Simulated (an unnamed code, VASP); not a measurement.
# One calculation of TiAl2, two programs

INCAR

```
ALGO = Fast ; EDIFF = 1E-6
ENCUT = 520 ; ISIF = 2
ISMEAR = 0 ; LASPH = True
LCHARG = False ; LREAL = False
LWAVE = False ; NBANDS = 27
NELM = 100 ; PREC = Accurate
SIGMA = 0.15
```

Contents of KPOINTS:

```
k-points
0
Gamma
  12 12 12
```

File POSCAR:

```
TiAl2
1.0
    1.9296471958     -5.9666764324      0.0000000000
    1.9296471958      5.9666764324      0.0000000000
    0.0000000000      0.0000000000      4.2547147024
Ti Al
2 4
Direct
    0.6560576955      0.3439423045      0.0000000000
    0.3439423045      0.6560576955      0.0000000000
    0.0000000000      0.0000000000      0.0000000000
    0.8269820961      0.1730179039      0.5000000000
    0.1730179039      0.8269820961      0.5000000000
    0.5000000000      0.5000000000      0.5000000000
```

Input for the unnamed code:

```yaml
crystal:
  lattice:
    - [1.9296471958, -5.9666764324, 0.0]
    - [1.9296471958, 5.9666764324, 0.0]
    - [0.0, 0.0, 4.2547147024]
  atoms:
    - { symbol: Ti, position: [0.6560576955, 0.3439423045, 0.0] }
    - { symbol: Ti, position: [0.3439423045, 0.6560576955, 0.0] }
    - { symbol: Al, position: [0.0, 0.0, 0.0] }
    - { symbol: Al, position: [0.8269820961, 0.1730179039, 0.5] }
    - { symbol: Al, position: [0.1730179039, 0.8269820961, 0.5] }
    - { symbol: Al, position: [0.5, 0.5, 0.5] }
basis:
  ecutwfc: 520.0
kpoints:
  mp_grid: { grid: [12, 12, 12] }
hamiltonian:
  xc: lda
  pseudopotentials: { kind: paw, paw: { folder: soft_1 } }
scf:
  occupations: { method: gaussian, width: 0.15 }
output:
  forces: true
  stress: true
  eigenvalues: true
```

Change from the starting cell: volume 16.329 Å^3 an atom, stretch along c over the lengths across it, relative to the relaxed cell 1.0835.

Alike in both runs: task single point; functional LDA; k mesh 12 × 12 × 12; occupations gaussian, width 0.15 eV; no spin polarisation.

|  | VASP | unnamed code |
| --- | --- | --- |
| version | VASP 6.6.1 | unnamed code |
| potentials or method | VASP PAW LDA potentials, release 64 (Ti_sv, Al), cutoff 520 eV | scalar-relativistic, plane waves, PAW |
| valence electrons in the cell | 36 | 36 |

```csv
,VASP,unnamed code,unnamed code less VASP
gap on the k mesh at the Fermi level (eV),none,none,-
pressure (GPa),-7.3,-7.5,-0.16
"traceless stress, the component that is largest in VASP (GPa)",-6.55,-6.53,+0.016
rms of the force components (eV/Å),0.076,0.076,-0.0006
```

LDA's correlation is that of Perdew and Zunger in VASP and of Perdew and Wang (1992) in the unnamed code. Atom by atom the forces differ by 0.002 eV/Å (rms over components). A gap of «none» marks a metal or a gap that the smearing closes.

How long it took:

- unnamed code: 16 s of wall time on 4 threads of an Arm Neoverse V1, started by `dft run input.yaml --threads 4 --pin off --max-ram 8192MiB --backend cpu --events-out ev --progress --plain --runs-dir out`.

Each time is that of a single run on a shared host, so it is rough. A run may also have computed things that aren't shown. The unnamed code was a development build. These times show the scale of the cost.
